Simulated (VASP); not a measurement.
Input of a VASP 6.6.1 run:

Contents of INCAR:

```
PREC = Accurate
ENCUT = 520
EDIFF = 1E-6
ISMEAR = 0
SIGMA = 0.2
LREAL = False
LASPH = True
NELM = 60
ALGO = Normal
ISIF = 2
LWAVE = False
LCHARG = True
GGA = PE
LELF = True
LVHAR = True
NBANDS = 56
```

The input KPOINTS:

```
regular mesh
0
Gamma
  6 6 1
```

The input POSCAR:

```
InMoSe3
1.0
    3.5588970086      0.0000000000      0.0000000000
   -1.7794485043      3.0820952189      0.0000000000
    0.0000000000      0.0000000000     24.9425502311
In Mo Se
2 2 6
Direct
    0.0000000000      0.0000000000      0.9440219035
    1.0000000000      1.0000000000      0.0559780965
    0.3333333333      0.6666666667      0.6575447589
    0.3333333333      0.6666666667      0.3424552411
    0.3333333333      0.6666666667      0.8815205255
    0.3333333333      0.6666666667      0.1184794745
    0.0000000000      0.0000000000      0.7215106514
    0.0000000000      1.0000000000      0.5935708877
    0.0000000000      1.0000000000      0.2784893486
    0.0000000000      1.0000000000      0.4064291123
```

Potentials or basis: VASP PAW PBE potentials, release 64 (In_d, Mo_sv, Se).

Launch:

```sh
$ cat potpaw_PBE.64/In_d/POTCAR potpaw_PBE.64/Mo_sv/POTCAR potpaw_PBE.64/Se/POTCAR > POTCAR
$ mpirun -np 1 vasp_std > vasp.out
```

(1) What does it give for the pressure?

(2) What does it give for the largest force?

(3) Estimate the band gap on the k mesh.

## Answers

(1) 0.1 GPa.

(2) 0.034 eV/Å.

(3) 0.35 eV (least direct gap 0.92 eV).

Caveat: spin-orbit coupling is left out, which moves the levels of the heavy elements; this functional lacks dispersion, which binds layers or chains, so the pressure and a relaxed spacing across them are unreliable.

Timing: the PBE single point behind this (10 atoms in its input) took 1.9 min of wall time on one MPI rank of Intel Xeon Platinum 8488C (Sapphire Rapids). The host was shared with other jobs, which can slow a run.
